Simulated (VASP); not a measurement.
**B6As: single point with PBE**

Crystal: B6As.

```
B As
1.0
     5.45777    0.00000    0.00000
    -2.72888    4.72656    0.00000
     0.00000    0.00000    3.71778
B As
6 1
Direct
  0.35165 0.00000 0.00000
  0.00000 0.35165 0.00000
  0.64835 0.64835 0.00000
  0.64835 0.00000 0.00000
  0.00000 0.64835 0.00000
  0.35165 0.35165 0.00000
  0.00000 0.00000 0.00000
```

```json
{"Program": "VASP 6.6.1", "Task": "single point", "Functional": "PBE", "Potentials or basis": "VASP PAW PBE potentials, release 64 (B, As_d)", "Cutoff": "420 eV", "k mesh": "9 × 9 × 10", "Occupations": "gaussian, width 0.1 eV", "Spin": "no spin polarisation", "Dipole correction": "no", "k mesh for the DOS": "14 × 14 × 15", "Occupations for the DOS": "tetrahedron", "Further INCAR settings": "ALGO = Normal; EDIFF = 1e-06; NBANDS = 26"}
```

```json
{"Valence electrons inside the program's atomic spheres": "B 1.87; As 14.38"}
```

Levels at points of the mesh, in eV from the Fermi level:
| k point | band 14 | band 15 | band 16 | band 17 | band 18 | band 19 | band 20 | band 21 |
| --- | --- | --- | --- | --- | --- | --- | --- | --- |
| (0.00, 0.00, 0.00) | -0.96 | -0.96 | 2.22 | 2.22 | 2.38 | 2.38 | 2.84 | 3.10 |
| (0.50, 0.00, 0.00) | -3.21 | -1.69 | -0.74 | 0.86 | 1.84 | 2.30 | 3.98 | 4.51 |

Run time: 6.9 min on 1 thread of AMD EPYC 7R43 64-Core Processor (Zen 3), on a shared host, peak memory 0.34 GiB.

Caveat: an odd number of electrons without spin polarisation forces a metal; a magnetic or distorted state may lie lower.
